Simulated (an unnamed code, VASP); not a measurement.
One calculation of Ti, two programs

The input INCAR:

```
SYSTEM = Ti
  PREC = Accurate
  ENCUT = 520
  EDIFF = 1E-6
  ISMEAR = 0
  SIGMA = 0.1
  LREAL = .False.
  LASPH = .True.
  NELM = 60
  ALGO = Fast
  ISIF = 2
  LWAVE = .False.
  LCHARG = .False.
  GGA = PS
  NBANDS = 19
```

The input KPOINTS:

```
regular mesh
0
Gamma
  16 16 16
  0 0 0
```

File POSCAR:

```
Ti
1.0
   -1.5105126600      1.5105126600      5.2921710000
    1.5105126600     -1.5105126600      5.2921710000
    1.5105126600      1.5105126600     -5.2921710000
Ti
2
Direct
    0.6637399800      0.6637399800      0.0000000000
    0.3362600200      0.3362600200      0.0000000000
```

Input for the unnamed code:

```yaml
crystal:
  lattice:
    - [-1.51051266, 1.51051266, 5.292171]
    - [1.51051266, -1.51051266, 5.292171]
    - [1.51051266, 1.51051266, -5.292171]
  atoms:
    - { symbol: Ti, position: [0.66373998, 0.66373998, 0.0] }
    - { symbol: Ti, position: [0.33626002, 0.33626002, 0.0] }
basis:
  ecutwfc: 420
  fft_grid_basis: typed
kpoints:
  mp_grid: { grid: [16, 16, 16] }
hamiltonian:
  xc: pbesol
scf:
  occupations: { method: gaussian, width: 0.1 }
output:
  forces: true
  stress: true
  eigenvalues: true
  bader: true
  write_density: true
  volumetric_format: npy
```

Alike in both runs: task single point; functional PBEsol; k mesh 16 × 16 × 16; occupations gaussian, width 0.1 eV; no spin polarisation.

|  | VASP | unnamed code |
| --- | --- | --- |
| version | VASP 6.6.1 | unnamed code |
| potentials or method | VASP PAW PBE potentials, release 64 (Ti_sv) | scalar-relativistic, plane waves, PAW |
| plane-wave cutoff (eV) | 520 | 420 |
| valence electrons in the cell | 24 | 24 |

|  | VASP | unnamed code | unnamed code less VASP |
| --- | --- | --- | --- |
| gap on the k mesh at the Fermi level (eV) | none | none | - |
| rms of the force components (eV/Å) | 0.016 | 0.021 | +0.0049 |

VASP's potentials were made for PBE, not for PBEsol. Atom by atom the forces differ by 0.005 eV/Å (rms over components). A gap of «none» marks a metal or a gap that the smearing closes.

Run times:

- unnamed code: 24 s of wall time on 1 thread of an Arm Neoverse V2, started by `dft run input.yaml --threads 1 --pin off --max-ram 2560MiB --backend cpu --events-out ev --progress --plain --runs-dir out`.

Each time is that of a single run on a host shared with other jobs, which can slow it. A time includes anything else that the run computed. The unnamed code was a development build.
